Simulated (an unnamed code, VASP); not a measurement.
Two plane-wave programs on TaN

```
CELL_PARAMETERS angstrom
0.00000 2.17384 2.17384
2.17384 0.00000 2.17384
2.17384 2.17384 0.00000
ATOMIC_POSITIONS crystal
Ta 0.49891 0.50109 0.50109
N 0.01403 0.98597 0.98597
```

Change from the starting cell: mode 4 frozen in at -0.061 Å, equal normal strain along x, y and z +0.0000.

Alike in both runs: task single point; functional LDA; k mesh 18 × 18 × 18; occupations gaussian, width 0.15 eV; no spin polarisation.

|  | VASP | unnamed code |
| --- | --- | --- |
| version | VASP 6.6.1 | unnamed code |
| potentials or method | VASP PAW LDA potentials, release 64 (Ta_sv_GW, N), cutoff 600 eV | scalar-relativistic, plane waves, PAW |
| valence electrons in the cell | 18 | 18 |

```tsv
	VASP	unnamed code	unnamed code less VASP
gap on the k mesh at the Fermi level (eV)	none	none	-
pressure (GPa)	2.2	0.7	-1.43
traceless stress, the component that is largest in VASP (GPa)	1.61	1.60	-0.015
rms of the force components (eV/Å)	0.346	0.341	-0.0051
```

LDA's correlation is that of Perdew and Zunger in VASP and of Perdew and Wang (1992) in the unnamed code. Atom by atom the forces differ by 0.005 eV/Å (rms over components). A gap of «none» marks a metal or a gap that the smearing closes.

Spin-orbit coupling is off throughout.

Cost of the runs:

|  | VASP | unnamed code |
| --- | --- | --- |
| wall time | not given | 21 s |
| run on | 1 core | 1 thread |
| processor | AMD EPYC 9R45 (Zen 5) | AMD EPYC 7R43 (Zen 3) |
| launch command | `mpirun -np 1 vasp_std > vasp.out` | `dft run input.yaml --threads 1 --pin off --max-ram 2048MiB --backend cpu --events-out ev --progress --plain --runs-dir out` |

Each time is that of a single run on a host shared with other jobs, which can slow it. A run may also have computed things that aren't shown. The unnamed code was a development build.
